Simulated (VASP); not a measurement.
Input of a VASP 6.6.1 run:

File INCAR:

```
PREC = Accurate ; ENCUT = 500
EDIFF = 1E-6 ; ISMEAR = 0
SIGMA = 0.01 ; LREAL = F
LASPH = T ; NELM = 120
ALGO = Normal ; ISIF = 2
LWAVE = F ; LCHARG = F
GGA = PE ; NBANDS = 16
GGA_COMPAT = F
```

Contents of KPOINTS:

```
Automatic mesh
0
Gamma
  10 10 10
```

Contents of POSCAR:

```
GaAs
1.0
    0.0000000000      2.8726958254      2.8726958254
    2.8726958254      0.0000000000      2.8726958254
    2.8726958254      2.8726958254      0.0000000000
Ga As
1 1
Direct
    0.0000000000      0.0000000000      0.0000000000
    0.2500000000      0.2500000000      0.2500000000
```

Potentials or basis: VASP PAW PBE potentials, release 64 (Ga_d, As).

The run is started by

```sh
$ cat potpaw_PBE.64/Ga_d/POTCAR potpaw_PBE.64/As/POTCAR > POTCAR
$ mpirun -np 1 vasp_std > vasp.out
```

Task: Predict the pressure.

Result: 0.1 GPa.

Task: What does it give for the band gap on the k mesh?

Result: 0.16 eV.

Caveat: semilocal functionals underestimate gaps, and a narrow one can read as zero.

Run time: the PBE single point behind this (2 atoms in its input) took 22 s (wall time) on one MPI rank of Intel Xeon (Emerald Rapids). The host was shared, so the time is rough.
